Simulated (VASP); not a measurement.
**In2AsN: single point with PBE**

In2AsN:

```
N As In
1.0
     1.94318    1.12189    6.57573
    -1.94318    1.12189    6.57573
     0.00000   -2.24379    6.57573
N As In
1 1 2
Cartesian
  0.0000 0.0000 -0.0077
  0.0000 0.0000 9.9328
  0.0000 0.0000 12.5781
  0.0000 0.0000 2.1557
```

```json
{
 "Program": "VASP 6.6.1",
 "Task": "single point",
 "Functional": "PBE",
 "Potentials or basis": "VASP PAW PBE potentials, release 64 (N, As, In_d)",
 "Cutoff": "600 eV",
 "k mesh": "4 × 4 × 4",
 "Occupations": "fermi-dirac, width 0.02 eV",
 "Spin": "no spin polarisation",
 "Dipole correction": "no",
 "Further INCAR settings": "ALGO = Normal; EDIFF = 1e-06; NBANDS = 26"
}
```

- Pressure: 3.1 GPa
- Largest force: 0.161 eV/Å
- Band gap on the k mesh: zero (bands 18 and 19 overlap by 0.12 eV)

Forces on the atoms (eV/Å):
```
N    0.000  0.000 -0.108
As   0.000  0.000  0.161
In   0.000  0.000  0.100
In   0.000  0.000 -0.152
```

Stress tensor (GPa, compression positive):
```
2.94 0.00 0.00
0.00 2.94 0.00
0.00 0.00 3.29
```

Levels at points of the mesh, in eV from the Fermi level:
| k point | band 15 | band 16 | band 17 | band 18 | band 19 | band 20 | band 21 | band 22 |
| --- | --- | --- | --- | --- | --- | --- | --- | --- |
| (0.00, 0.00, 0.00) | -2.32 | -2.30 | -1.39 | 0.08 | 0.08 | 2.38 | 4.95 | 5.07 |
| (0.50, 0.00, 0.00) | -3.68 | -3.63 | -3.18 | -1.54 | 1.42 | 2.62 | 2.77 | 3.66 |
| (0.50, 0.50, 0.00) | -3.34 | -3.30 | -1.92 | -1.26 | 0.23 | 1.25 | 2.40 | 4.49 |
| (0.50, 0.50, 0.50) | -2.28 | -2.28 | -0.26 | -0.04 | -0.04 | 2.10 | 3.40 | 5.25 |

It took 72 s on 1 thread of Intel Xeon 8481C, with other jobs on the host, peak memory 0.44 GiB.

Caveat: the k points lie up to 0.47 Å⁻¹ apart; semilocal functionals underestimate gaps, and a narrow one can read as zero; spin-orbit coupling is left out, which moves the levels of the heavy elements.
